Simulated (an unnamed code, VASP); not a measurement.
One calculation of Al2InN3, two programs

File INCAR:

```
PREC = Accurate ; ENCUT = 600
EDIFF = 1E-6 ; ISMEAR = 0
SIGMA = 0.1 ; LREAL = False
LASPH = True ; NELM = 120
ALGO = Normal ; ISIF = 2
LWAVE = False ; LCHARG = False
GGA = PE ; NBANDS = 46
GGA_COMPAT = False
```

The input KPOINTS:

```
Automatic mesh
0
Gamma
  4 4 4
```

Contents of POSCAR:

```
Al2InN3
1.0
    0.0000000000      0.0000000000     -5.2498378161
    0.0000000000      5.6554738910      0.0000000000
    4.9170322178     -2.8277369455      0.0000000000
Al In N
4 2 6
Direct
    0.4995695552      0.4915882055      0.6567080952
    0.4995695552      0.8348801103      0.3432919048
    0.9995695552      0.5084117945      0.3432919048
    0.9995695552      0.1651198897      0.6567080952
    0.5042833000      0.1779297787      0.0000000000
    0.0042833000      0.8220702213      0.0000000000
    0.6356189698      0.5366541757      0.3702857616
    0.6356189698      0.1663684140      0.6297142384
    0.5853396499      0.7983482549      1.0000000000
    0.0853396499      0.2016517451      0.0000000000
    0.1356189698      0.4633458243      0.6297142384
    0.1356189698      0.8336315860      0.3702857616
```

Input for the unnamed code:

```yaml
crystal:
  lattice:
    - [0.0, 0.0, -5.2498378186]
    - [0.0, 5.655473892, 0.0]
    - [4.9170322192, -2.827736946, 0.0]
  atoms:
    - { symbol: Al, position: [0.4995695553, 0.4915882055, 0.6567080953] }
    - { symbol: Al, position: [0.4995695553, 0.8348801102, 0.3432919047] }
    - { symbol: Al, position: [0.9995695553, 0.5084117945, 0.3432919047] }
    - { symbol: Al, position: [0.9995695553, 0.1651198898, 0.6567080953] }
    - { symbol: In, position: [0.5042832998, 0.1779297784, 0.0] }
    - { symbol: In, position: [0.0042832998, 0.8220702216, 0.0] }
    - { symbol: "N", position: [0.6356189697, 0.5366541751, 0.3702857613] }
    - { symbol: "N", position: [0.6356189697, 0.1663684137, 0.6297142387] }
    - { symbol: "N", position: [0.5853396502, 0.7983482548, 0.0] }
    - { symbol: "N", position: [0.0853396502, 0.2016517452, 0.0] }
    - { symbol: "N", position: [0.1356189697, 0.4633458249, 0.6297142387] }
    - { symbol: "N", position: [0.1356189697, 0.8336315863, 0.3702857613] }
basis:
  ecutwfc: 420
kpoints:
  mp_grid: { grid: [4, 4, 4] }
hamiltonian:
  xc: pbe
scf:
  occupations: { method: gaussian, width: 0.1 }
  lower_state_search: "off"
output:
  forces: true
  stress: true
  eigenvalues: true
```

Alike in both runs: task single point; functional PBE; k mesh 4 × 4 × 4; occupations gaussian, width 0.1 eV; no spin polarisation.

```csv
,VASP,unnamed code
version,VASP 6.6.1,unnamed code
potentials or method,"VASP PAW PBE potentials, release 64 (Al, In_d, N)","scalar-relativistic, plane waves, PAW"
plane-wave cutoff (eV),600,420
valence electrons in the cell,68,68
```

```tsv
	VASP	unnamed code	unnamed code less VASP
gap on the k mesh at the Fermi level (eV)	2.16	2.16	-0.001
least direct gap on the mesh (eV)	2.16	2.16	-0.001
pressure (GPa)	-0.2	0.0	+0.19
rms of the force components (eV/Å)	0.014	0.002	-0.0116
```

Atom by atom the forces differ by 0.012 eV/Å (rms over components). The functional is the same, so the differences come from potentials, cutoffs and numerics.

How long it took:

- unnamed code: 14 s of wall time on 1 thread of an Intel Xeon at 2.5 GHz (Skylake/Cascade Lake), started by `dft run input.yaml --threads 1 --pin off --max-ram 2560MiB --backend cpu --events-out ev --progress --plain --runs-dir out`.

Each run was timed once on a shared host, so it is rough. A run may also have computed things that aren't shown. The unnamed code was a development build. These times show the scale of the cost.
